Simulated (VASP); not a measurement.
Ir, 2 atoms in the cell. Symmetry: P6_3/mmc, No. 194, hexagonal system. Conventional cell: a = 2.710 Å, b = 2.710 Å, c = 4.425 Å, α = 90.00°, β = 90.00°, γ = 120.00°. Ir (site symmetry -6m2) has 12 Ir at 2.71 Å within 3.6 Å. This isn't the form of Ir at room conditions, which is fcc.

| Item | Value |
| --- | --- |
| Program | VASP 6.6.1 |
| Task | relaxation of cell and atoms |
| Functional | PBE |
| Potentials or basis | VASP PAW PBE potentials, release 64 (Ir) |
| Cutoff | 500 eV |
| k mesh | 9 × 9 × 5 |
| Occupations | methfessel-paxton, width 0.1 eV |
| Spin | no spin polarisation |
| Target pressure | 60 GPa |
| Dipole correction | no |
| Further INCAR settings | ALGO = Normal; EDIFF = 1e-07; IBRION = 2; EDIFFG = -0.02; NSW = 50; ISIF = 3 |

Potentials or basis: VASP PAW PBE potentials, release 64 (Ir).

Command:

```bash
$ cat potpaw_PBE.64/Ir/POTCAR > POTCAR
$ mpirun -np 1 vasp_std > vasp.out
```

Hardware: 1 thread of Intel Xeon 8481C, with other jobs on the host.

Q: Estimate the wall time of this run.

A: Wall time 54 s on 1 thread of Intel Xeon 8481C, with other jobs on the host, peak memory 0.16 GiB. Counts: scf iterations 83, k points 36, ion steps 10.
